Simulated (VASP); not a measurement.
Wanted: the native input for a VASP 6.6.1 run.

| Quantity | Value |
| --- | --- |
| Task | relaxation of cell and atoms |
| Functional | PBE |
| Potentials or basis | VASP PAW PBE potentials, release 64 (Cs_sv, Se) |
| Cutoff | 600 eV |
| k mesh | 14 × 14 × 14 |
| Occupations | gaussian, width 0.1 eV |
| Spin | no spin polarisation |
| Dipole correction | no |
| Further INCAR settings | ALGO = Normal; EDIFF = 1e-06; IBRION = 2; EDIFFG = -0.01; NSW = 100; ISIF = 3 |

The structure of CsSe lies in POSCAR:

```
CsSe
1.0
    0.0000000000      3.6357785810      3.6357785810
    3.6357785810      0.0000000000      3.6357785810
    3.6357785810      3.6357785810      0.0000000000
Cs Se
1 1
Direct
    0.0000000000      0.0000000000      0.0000000000
    0.5000000000      0.5000000000      0.5000000000
```

These files were run (other wordings do the same):

INCAR

```
SYSTEM = CsSe
PREC = Accurate
ENCUT = 600
EDIFF = 1E-6
ISMEAR = 0
SIGMA = 0.1
LREAL = .FALSE.
LASPH = .TRUE.
NELM = 80
ALGO = Normal
ISIF = 3
LWAVE = .FALSE.
LCHARG = .FALSE.
GGA = PE
IBRION = 2
NSW = 100
EDIFFG = -0.01
```

KPOINTS

```
regular mesh
0
G
  14 14 14
  0 0 0
```

Potentials or basis: VASP PAW PBE potentials, release 64 (Cs_sv, Se).

Launch:

```sh
$ cat potpaw_PBE.64/Cs_sv/POTCAR potpaw_PBE.64/Se/POTCAR > POTCAR
$ mpirun -np 1 vasp_std > vasp.out
```

Results of the run:

```json
{
 "Relaxed volume": "49.79 Å³/atom",
 "Relaxed cell": "a = 5.203 Å, b = 5.203 Å, c = 5.203 Å, α = 60.00°, β = 60.00°, γ = 60.00°",
 "Space group after relaxing (to 0.1 Å)": "Fm-3m (No. 225)",
 "Energy gained by relaxing": "1.8 meV/atom",
 "Ionic steps": "4",
 "Pressure after relaxing": "0.0 GPa",
 "Band gap on the k mesh": "zero (an odd number of electrons rules out a gap without spin polarisation)"
}
```

Caveat: spin-orbit coupling is left out, which moves the levels of the heavy elements; an odd number of electrons without spin polarisation forces a metal; a magnetic or distorted state may lie lower.

Wall time 2.8 min on 1 thread of AMD EPYC 9R45 (Zen 5) (shared host), peak memory 0.35 GiB.
